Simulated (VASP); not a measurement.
Input of a VASP 6.6.1 run:

File INCAR:

```
SYSTEM = ZrB
PREC = Accurate
ENCUT = 500
EDIFF = 1E-6
ISMEAR = 0
SIGMA = 0.05
LREAL = .False.
LASPH = .True.
NELM = 120
ALGO = Normal
ISIF = 2
LWAVE = .False.
LCHARG = .False.
GGA = PE
NBANDS = 14
GGA_COMPAT = .False.
```

KPOINTS

```
regular mesh
0
Gamma
  12 12 12
  0 0 0
```

Contents of POSCAR:

```
ZrB
1.0
    0.0000000000      2.4706811733      2.4706811733
    2.4706811733      0.0000000000      2.4706811733
    2.4706811733      2.4706811733      0.0000000000
Zr B
1 1
Direct
    0.0000000000      0.0000000000      0.0000000000
    0.5000000000      0.5000000000      0.5000000000
```

Potentials or basis: VASP PAW PBE potentials, release 64 (Zr_sv, B).

Launch:

```sh
$ cat potpaw_PBE.64/Zr_sv/POTCAR potpaw_PBE.64/B/POTCAR > POTCAR
$ mpirun -np 1 vasp_std > vasp.out
```

**Question.** What does it give for the band gap on the k mesh?

**Answer.** Zero (an odd number of electrons rules out a gap without spin polarisation).

**Question.** Predict the pressure.

**Answer.** -3.4 GPa.

Caveat: the cell stands under tension; an odd number of electrons without spin polarisation forces a metal; a magnetic or distorted state may lie lower.

The PBE single point behind this (2 atoms in its input) took 49 s of wall time on one MPI rank of Intel Xeon 8481C. The host was shared with other jobs.
